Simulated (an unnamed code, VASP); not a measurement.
**BiTe: VASP beside the unnamed code**

Contents of INCAR:

```
SYSTEM = BiTe
PREC     = Accurate       ! precision mode
ENCUT    = 520            ! plane-wave cutoff, eV
EDIFF    = 1E-7           ! SCF threshold, eV
ISMEAR   = 0              ! smearing method
SIGMA    = 0.05           ! smearing width, eV
LREAL    = .False.        ! projectors in reciprocal space
LASPH    = .True.         ! aspherical terms in the spheres
NELM     = 150            ! most SCF steps
ALGO     = Normal         ! electronic algorithm
ISIF     = 2              ! what is computed and relaxed
LWAVE    = .False.        ! write WAVECAR
LCHARG   = .False.        ! write CHGCAR
LNONCOLLINEAR= .True.         ! non-collinear magnetism
MAGMOM   = 0 0 0 0 0 0 0 0 0 0 0 0 ! initial moments
LORBIT   = 11             ! projections on sites
LSORBIT  = .True.         ! spin-orbit coupling
GGA_COMPAT= .False.      
LORBMOM  = .True.       
GGA      = PE             ! functional
NBANDS   = 56             ! bands
KPAR     = 4
```

File KPOINTS:

```
Automatic mesh
0
Gamma
  6 6 8
  0 0 0
```

File POSCAR:

```
BiTe
1.0
    5.6167168829      0.0000000000      0.0000000000
    0.0000000000      5.6167168829      0.0000000000
    0.0000000000      0.0000000000      4.1573585344
Bi Te
2 2
Direct
    0.5000000000      0.0000000000      0.3493954278
    0.0000000000      0.5000000000      0.6506045722
    0.0000000000      0.0000000000      0.0000000000
    0.5000000000      0.5000000000      0.0000000000
```

Input for the unnamed code:

```yaml
crystal:
  lattice:
    - [5.6167168829, 0.0, 0.0]
    - [0.0, 5.6167168829, 0.0]
    - [0.0, 0.0, 4.1573585344]
  atoms:
    - { symbol: Bi, position: [0.5, 0.0, 0.3493954278] }
    - { symbol: Bi, position: [0.0, 0.5, 0.6506045722] }
    - { symbol: Te, position: [0.0, 0.0, 0.0] }
    - { symbol: Te, position: [0.5, 0.5, 0.0] }
basis:
  ecutwfc: 420
  ecutrho_ratio: 4
kpoints:
  mp_grid: { grid: [6, 6, 8] }
hamiltonian:
  xc: pbe
scf:
  occupations: { method: gaussian, width: 0.05 }
output:
  forces: true
  stress: true
  eigenvalues: true
  populations: true
  dos: { projected: true, de: 0.02 }
  write_density: true
  write_potential: true
  elf: true
  volumetric_format: npy
magnetization:
  noncollinear: true
  spin_orbit: true
```

Alike in both runs: task single point; functional PBE; k mesh 6 × 6 × 8; occupations gaussian, width 0.05 eV; non-collinear spin, spin-orbit coupling.

```csv
,VASP,unnamed code
version,VASP 6.6.1,unnamed code
potentials or method,"VASP PAW PBE potentials, release 64 (Bi_d, Te)","plane waves, PAW"
plane-wave cutoff (eV),520,420
valence electrons in the cell,42,62
```

```tsv
	VASP	unnamed code	unnamed code less VASP
pressure (GPa)	1.0	1.2	+0.24
traceless stress, the component that is largest in VASP (GPa)	-0.19	-0.21	-0.020
rms of the force components (eV/Å)	0.041	0.035	-0.0068
```

Atom by atom the forces differ by 0.007 eV/Å (rms over components). VASP's potentials hold 42 valence electrons a cell and the unnamed code's 62, so a difference there can come from the potentials and not from the codes.

How long it took:

|  | VASP | unnamed code |
| --- | --- | --- |
| wall time | not given | 72 s |
| run on | 4 cores (one MPI rank each) | 2 threads |
| processor | virtual AMD Turin | Arm Neoverse V1 |
| launch command | `mpirun -np 4 vasp_ncl > vasp.out` | `dft run input.yaml --threads 2 --pin off --max-ram 2662MiB --backend cpu --events-out ev --progress --plain --runs-dir out` |

Each time is that of a single run on a shared host, so it is rough. A time includes anything else that the run computed. The unnamed code was a development build. These times show the scale of the cost.
